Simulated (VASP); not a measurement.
Write the native input for VASP 6.6.1 that does the following.

* Task: single point
* Functional: PBE
* Potentials or basis: VASP PAW PBE potentials, release 64 (Pt)
* Cutoff: 500 eV
* k mesh: 18 × 18 × 18
* Occupations: gaussian, width 0.1 eV
* Spin: no spin polarisation
* Dipole correction: no
* Further INCAR settings: ALGO = Normal; EDIFF = 1e-06; NBANDS = 11

The structure of Pt lies in POSCAR:

```
Pt
1.0
    0.0000000000      1.9849662352      1.9849662352
    1.9849662352      0.0000000000      1.9849662352
    1.9849662352      1.9849662352      0.0000000000
Pt
1
Direct
    0.0000000000      0.0000000000      0.0000000000
```

The input as run:

INCAR

```
SYSTEM = Pt
  PREC = Accurate
  ENCUT = 500
  EDIFF = 1E-6
  ISMEAR = 0
  SIGMA = 0.1
  LREAL = .False.
  LASPH = .True.
  NELM = 120
  ALGO = Normal
  ISIF = 2
  LWAVE = .False.
  LCHARG = .True.
  GGA = PE
  LELF = .True.
  LVHAR = .True.
  NBANDS = 11
  GGA_COMPAT = .False.
```

KPOINTS

```
regular mesh
0
Gamma
  18 18 18
  0 0 0
```

Potentials or basis: VASP PAW PBE potentials, release 64 (Pt).

Run with:

```bash
$ cat potpaw_PBE.64/Pt/POTCAR > POTCAR
$ mpirun -np 1 vasp_std > vasp.out
```

It gave:

```
Pressure               : -0.4 GPa
Band gap on the k mesh : zero (bands 5 and 6 overlap by 2.09 eV)
```

Caveat: spin-orbit coupling is left out, which moves the levels of the heavy elements.

It took 16 s on 1 thread of Intel Xeon 8259CL, with other jobs on the host, peak memory 0.15 GiB.
